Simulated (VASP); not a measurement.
# CCl in VASP: single point with PBE+D3(BJ)

Aim: the single point of CCl with PBE+D3(BJ).

Program: VASP 6.6.1. These are calculated values, not measurements. Logs are shortened: lines on timing, memory, paths and dates and some standing lists are left out, and cuts for length are marked.

### 1 The cell of the first run

The cell holds a slab with vacuum, 4 atoms: a = 2.895 Å, b = 2.895 Å, c = 32.000 Å, α = 90.00°, β = 90.00°, γ = 120.00°.

### 2 Single point, PBE+D3(BJ)

POSCAR

```
CCl
1.0
    2.8949532147      0.0000000000      0.0000000000
   -1.4474766074      2.5071030267      0.0000000000
    0.0000000000      0.0000000000     32.0000000000
C Cl
2 2
Direct
    0.3333333333      0.6666666667      0.5079046376
    0.6666666667      0.3333333333      0.4920953624
    0.3333333333      0.6666666667      0.5626018327
    0.6666666667      0.3333333333      0.4373981673
```

INCAR.step1

```
PREC     = Accurate       # precision mode
ENCUT    = 520            # plane-wave cutoff, eV
EDIFF    = 1E-6           # SCF threshold, eV
ISMEAR   = 0              # smearing method
SIGMA    = 0.02           # smearing width, eV
LREAL    = False          # projectors in reciprocal space
LASPH    = True           # aspherical terms in the spheres
NELM     = 100            # most SCF steps
ALGO     = Normal         # electronic algorithm
ISIF     = 2              # what is computed and relaxed
LWAVE    = False          # write WAVECAR
LCHARG   = True           # write CHGCAR
LDIPOL   = True         
IDIPOL   = 3            
DIPOL    = 0.5 0.5 0.500
GGA      = PE             # functional
IVDW     = 12             # dispersion correction
NBANDS   = 19             # bands
```

KPOINTS.step1

```
Automatic mesh
0
Gamma
  12 12 1
```

INCAR.step2

```
PREC     = Accurate       # precision mode
ENCUT    = 520            # plane-wave cutoff, eV
EDIFF    = 1E-6           # SCF threshold, eV
ISMEAR   = -5             # smearing method
SIGMA    = 0.02           # smearing width, eV
LREAL    = False          # projectors in reciprocal space
LASPH    = True           # aspherical terms in the spheres
NELM     = 100            # most SCF steps
ALGO     = Normal         # electronic algorithm
ISIF     = 2              # what is computed and relaxed
LWAVE    = False          # write WAVECAR
LCHARG   = False          # write CHGCAR
LDIPOL   = True         
IDIPOL   = 3            
DIPOL    = 0.5 0.5 0.500
GGA      = PE             # functional
IVDW     = 12             # dispersion correction
LORBIT   = 10             # projections on sites
NBANDS   = 19             # bands
NEDOS    = 2001           # points of the DOS
ICHARG   = 11             # starting density
```

KPOINTS.step2

```
Automatic mesh
0
Gamma
  18 18 1
```

Potentials or basis: VASP PAW PBE potentials, release 64 (C, Cl).

On the command line:

```bash
> cat potpaw_PBE.64/C/POTCAR potpaw_PBE.64/Cl/POTCAR > POTCAR
> cp INCAR.step1 INCAR
> cp KPOINTS.step1 KPOINTS
> mpirun -np 1 vasp_std > vasp.out
> cp INCAR.step2 INCAR
> cp KPOINTS.step2 KPOINTS
> mpirun -np 1 vasp_std > vasp.out
```

OUTCAR:

```text
PREC = Accurate
   ENCUT = 520
   EDIFF = 1E-6
   ISMEAR = -5
   LREAL = False
   LASPH = True
   NELM = 100
   ISIF = 2
   GGA = PE
   IVDW = 12
   LORBIT = 10
   ICHARG = 11
 IVDW          = 12

 ion  position               nearest neighbor table
   1  0.333  0.667  0.508-   2 1.75   2 1.75   2 1.75   3 1.75
   2  0.667  0.333  0.492-   1 1.75   1 1.75   1 1.75   4 1.75
   3  0.333  0.667  0.563-   1 1.75
   4  0.667  0.333  0.437-   2 1.75

  LATTYP: Found a hexagonal cell.
 ALAT       =     2.8949532147
 C/A-ratio  =    11.0537192233

  Lattice vectors:

 A1 = (   2.8949532147,   0.0000000000,   0.0000000000)
 A2 = (  -1.4474766074,   2.5071030267,   0.0000000000)
 A3 = (   0.0000000000,   0.0000000000,  32.0000000000)

Analysis of symmetry for initial positions (statically):
=====================================================================
 Subroutine PRICEL returns:
 Original cell was already a primitive cell.

 Routine SETGRP: Setting up the symmetry group for a
 hexagonal supercell.

 Subroutine GETGRP returns: Found 12 space group operations
 (whereof 12 operations were pure point group operations)
 out of a pool of 24 trial point group operations.

The static configuration has the point symmetry D_3d.

Analysis of symmetry for dynamics (positions and initial velocities):
=====================================================================
 Subroutine PRICEL returns:
 Original cell was already a primitive cell.

 Routine SETGRP: Setting up the symmetry group for a
 hexagonal supercell.

 Subroutine GETGRP returns: Found 12 space group operations
 (whereof 12 operations were pure point group operations)
 out of a pool of 24 trial point group operations.

The dynamic configuration has the point symmetry D_3d.

 Subroutine INISYM returns: Found 12 space group operations
 (whereof 12 operations are pure point group operations),
 and found     1 'primitive' translations

----------------------------------------------------------------------------------------

                                     Primitive cell

  volume of cell :     232.2543

  direct lattice vectors                    reciprocal lattice vectors
     2.894953215  0.000000000  0.000000000     0.345428726  0.199433368  0.000000000
    -1.447476607  2.507103027  0.000000000     0.000000000  0.398866736  0.000000000
     0.000000000  0.000000000 32.000000000     0.000000000  0.000000000  0.031250000

  length of vectors
     2.894953215  2.894953215 32.000000000     0.398866736  0.398866736  0.031250000

  position of ions in fractional coordinates (direct lattice)
     0.333333333  0.666666667  0.507904638
     0.666666667  0.333333333  0.492095362
[... 102 lines left out ...]
     AMIX     =   0.40;   BMIX     =  1.00
     AMIX_MAG =   1.60;   BMIX_MAG =  1.00
  volume/ion in A,a.u.               =      58.06       391.83
  Fermi-wavevector in a.u.,A,eV,Ry     =   0.746267  1.410241  7.577290  0.556915
  Thomas-Fermi vector in A             =   1.842049
   LORBIT       =     10    0 simple, 1 ext, 2 COOP (PROOUT), +10 PAW based schemes
   GGA     = PE    functional components
   LHFCALC =     F    Hartree Fock is set to
   AEXX    =    0.0000 exact exchange contribution
   IVDW    =    12    specifies the selected vdW correction
   LEPSILON=     F    determine dielectric tensor
   LRPA    =     F    only Hartree local field effects (RPA)
 non-spin polarized calculation
 Fermi weights with tetrahedron method with Bloechl corrections
  energy-cutoff  :      520.00
  volume of cell :      232.25
 maximum number of plane-waves:      6359
 NGX is ok and might be reduce to    24

 number of electron      22.0000000 magnetization

 dipolmoment           0.000000      0.000000     -0.000000 electrons x Angstroem

 Free energy of the ion-electron system (eV)
  ---------------------------------------------------
  ext. energy  EPLUGINS =         0.00000000
  ---------------------------------------------------
  free energy    TOTEN  =       -19.18679424 eV

  energy without entropy =      -19.18679424  energy(sigma->0) =      -19.18679424

 E-fermi :  -1.6051     XC(G=0):  -2.6023

 val. band max:       -1.6180543954   @ k =   0.0000   0.0000   0.0000
 cond. band min:      -0.0791831689   @ k =   0.0000   0.0000   0.0000
 fundamental gap:      1.5388712265
 Fermi energy:        -1.6050657108

 k-point     1 :       0.0000    0.0000    0.0000
  band No.  band energies     occupation
      1     -21.7029      2.00000
      2     -20.1567      2.00000
      3     -16.5964      2.00000
      4     -11.2441      2.00000
      5      -7.5405      2.00000
      6      -5.9629      2.00000
[... 505 lines left out ...]
      6      -8.7547      2.00000
[... 11 lines left out ...]
     18       6.8678      0.00000
     19       7.1966      0.00000

 [... further k-points ...]

------------------------ aborting loop because EDIFF is reached ----------------------------------------

 vacuum level on the upper side and lower side of the slab       (xc-potential included)        -0.008        -0.008

 Edisp (eV)   -0.64775

 E8    (eV) :    -0.2194

  FORCE on cell =-STRESS in cart. coord.  units (eV):
  Direction    XX          YY          ZZ          XY          YZ          ZX
  --------------------------------------------------------------------------------------
  -------------------------------------------------------------------------------------
  Total      -0.04590    -0.04590    -0.43107     0.00000     0.00000    -0.00000
  in kB      -0.31665    -0.31665    -2.97369     0.00000     0.00000    -0.00000
  external pressure =       -1.20 kB  Pullay stress =        0.00 kB

 VOLUME and BASIS-vectors are now :
 -----------------------------------------------------------------------------
  energy-cutoff  :      520.00
  volume of cell :      232.25
      direct lattice vectors                 reciprocal lattice vectors
     2.894953215  0.000000000  0.000000000     0.345428726  0.199433368  0.000000000
    -1.447476607  2.507103027  0.000000000     0.000000000  0.398866736  0.000000000
     0.000000000  0.000000000 32.000000000     0.000000000  0.000000000  0.031250000

 POSITION                                       TOTAL-FORCE (eV/Angst)
 -----------------------------------------------------------------------------------
     -0.00000      1.67140     16.25295        -0.000000      0.000000      0.098023
      1.44748      0.83570     15.74705         0.000000     -0.000000     -0.098023
     -0.00000      1.67140     18.00326         0.000000      0.000000     -0.110996
      1.44748      0.83570     13.99674        -0.000000      0.000000      0.110996
 -----------------------------------------------------------------------------------
    total drift:                                0.000000      0.000000     -0.000000

  FREE ENERGIE OF THE ION-ELECTRON SYSTEM (eV)
  ---------------------------------------------------
  free  energy   TOTEN  =       -19.8345441911 eV

  energy  without entropy=      -19.8345441911  energy(sigma->0) =      -19.83454419

 vacuum level on the upper side and lower side of the slab         2.226         2.226

 total charge

# of ion       s       p       d       tot
------------------------------------------
    1        0.813   1.428   0.000   2.241
    2        0.813   1.428   0.000   2.241
    3        1.615   3.560   0.000   5.175
    4        1.615   3.560   0.000   5.175
--------------------------------------------------
tot          4.856   9.976   0.000  14.832
```

OUTCAR.step1:

```text
PREC = Accurate
   ENCUT = 520
   EDIFF = 1E-6
   ISMEAR = 0
   LREAL = False
   LASPH = True
   NELM = 100
   ISIF = 2
   GGA = PE
   IVDW = 12
 IVDW          = 12

[... 647 lines left out ...]
     -0.00000      1.67140     18.00326         0.000000      0.000000     -0.111434
      1.44748      0.83570     13.99674        -0.000000     -0.000000      0.111434
 -----------------------------------------------------------------------------------
    total drift:                                0.000000      0.000000     -0.000000

  FREE ENERGIE OF THE ION-ELECTRON SYSTEM (eV)
  ---------------------------------------------------
  free  energy   TOTEN  =       -19.8345347372 eV

  energy  without entropy=      -19.8345347372  energy(sigma->0) =      -19.83453474

 vacuum level on the upper side and lower side of the slab         2.226         2.226
```

OSZICAR.step1:

```text
N       E                     dE             d eps       ncg     rms          rms(c)
DAV:   1     0.202682535050E+03    0.20268E+03   -0.78133E+03   722   0.858E+02
DAV:   2     0.958900102244E+01   -0.19309E+03   -0.17807E+03  1134   0.179E+02
DAV:   3    -0.189097479275E+02   -0.28499E+02   -0.28359E+02   927   0.852E+01
[... 14 lines left out ...]
DAV:  18    -0.191867767034E+02   -0.87233E-05   -0.23633E-07   839   0.173E-03    0.502E-04
DAV:  19    -0.191867817261E+02   -0.50227E-05   -0.17123E-07   750   0.131E-03    0.195E-04
DAV:  20    -0.191867830936E+02   -0.13675E-05   -0.22643E-08   824   0.507E-04    0.875E-05
DAV:  21    -0.191867843702E+02   -0.12766E-05   -0.26705E-08   777   0.467E-04    0.148E-04
DAV:  22    -0.191867847899E+02   -0.41977E-06   -0.32201E-09   796   0.209E-04
   1 F= -.19834535E+02 E0= -.19834535E+02  d E =-.125026E-24
```

Wall time 3.2 min (1 thread of Intel Xeon Platinum 8488C (Sapphire Rapids), shared host); peak memory 0.42 GiB.

What came out:

| Item | Value |
| --- | --- |
| Valence electrons inside the program's atomic spheres | C 2.24; Cl 5.17 |
| Dispersion energy per atom | -0.162 eV |
